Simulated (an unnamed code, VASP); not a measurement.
Two plane-wave programs on BN

```
B N
1.0
    10.04000    0.00000    0.00000
    -5.02000    8.69490    0.00000
     0.00000    0.00000   11.00000
B N
16 16
Direct
  0.00000 0.00000 0.09091
  0.00000 0.25000 0.09091
  0.00000 0.50000 0.09091
  0.00000 0.75000 0.09091
  0.25000 0.00000 0.09091
  0.25000 0.25000 0.09091
  0.25000 0.50000 0.09091
  0.25000 0.75000 0.09091
  0.50000 0.00000 0.09091
  0.50000 0.25000 0.09091
  0.50000 0.50000 0.09091
  0.50000 0.75000 0.09091
  0.75000 0.00000 0.09091
  0.75000 0.25000 0.09091
  0.75000 0.50000 0.09091
  0.75000 0.75000 0.09091
  0.16667 0.08333 0.09091
  0.16667 0.33333 0.09091
  0.16667 0.58333 0.09091
  0.16667 0.83333 0.09091
  0.41667 0.08333 0.09091
  0.41667 0.33333 0.09091
  0.41667 0.58333 0.09091
  0.41667 0.83333 0.09091
  0.66667 0.08333 0.09091
  0.66667 0.33333 0.09091
  0.66667 0.58333 0.09091
  0.66667 0.83333 0.09091
  0.91667 0.08333 0.09091
  0.91667 0.33333 0.09091
  0.91667 0.58333 0.09091
  0.91667 0.83333 0.09091
```

Alike in both runs: functional PBE; k mesh 1 × 1 × 1; occupations fermi-dirac, width 0.05 eV; no spin polarisation.

The unnamed code relaxed the structure, and its values are those at the end. VASP's run is a single point on that final structure, the one shown.

|  | VASP | unnamed code |
| --- | --- | --- |
| version | VASP 6.6.1 | unnamed code |
| potentials or method | VASP PAW PBE potentials, release 64 (B, N), cutoff 520 eV | scalar-relativistic, plane waves, PAW |
| valence electrons in the cell | 128 | 128 |

|  | VASP | unnamed code | unnamed code less VASP |
| --- | --- | --- | --- |
| gap on the k mesh at the Fermi level (eV) | 5.51 | 5.51 | 0.000 |

With one functional, cell and mesh, what is left measures potentials, basis and numerics. The unnamed code's warnings: xc potential rough in thin density.

How long it took:

- unnamed code: 11 s of wall time on 1 thread of an Arm Neoverse V1, started by `dft run input.yaml --threads 1 --pin off --max-ram 3072MiB --backend cpu --events-out ev --progress --plain --runs-dir out`.

Each time is that of a single run on a shared host, so it is rough. The unnamed code's time covers its whole relaxation. The unnamed code was a development build. These times show the scale of the cost.
